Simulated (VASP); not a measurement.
A run of VASP 6.6.1:

INCAR

```
PREC = Accurate ; ENCUT = 600
EDIFF = 1E-6 ; ISMEAR = 0
SIGMA = 0.02 ; LREAL = F
LASPH = T ; NELM = 120
ALGO = Normal ; ISIF = 2
LWAVE = F ; LCHARG = F
GGA = PE ; NBANDS = 16
GGA_COMPAT = F
```

File KPOINTS:

```
Automatic mesh
0
Gamma
  12 12 6
```

File POSCAR:

```
BN
1.0
    2.5540637810      0.0000000000      0.0000000000
   -1.2770318905      2.2118841173      0.0000000000
    0.0000000000      0.0000000000      4.2238995722
B N
2 2
Direct
    0.3333333333      0.6666666667      0.0011853525
    0.6666666667      0.3333333333      0.5011853525
    0.3333333333      0.6666666667      0.3758146475
    0.6666666667      0.3333333333      0.8758146475
```

Potentials or basis: VASP PAW PBE potentials, release 64 (B, N).

Launch:

```console
$ cat potpaw_PBE.64/B/POTCAR potpaw_PBE.64/N/POTCAR > POTCAR
$ mpirun -np 1 vasp_std > vasp.out
```

Hardware: 1 thread of Intel Xeon 8481C, on a shared host.

**Question.** Estimate the wall time of this run.

**Answer.** Run time: 48 s on 1 thread of Intel Xeon 8481C, on a shared host, peak memory 0.15 GiB. Counts: scf iterations 13, k points 76.
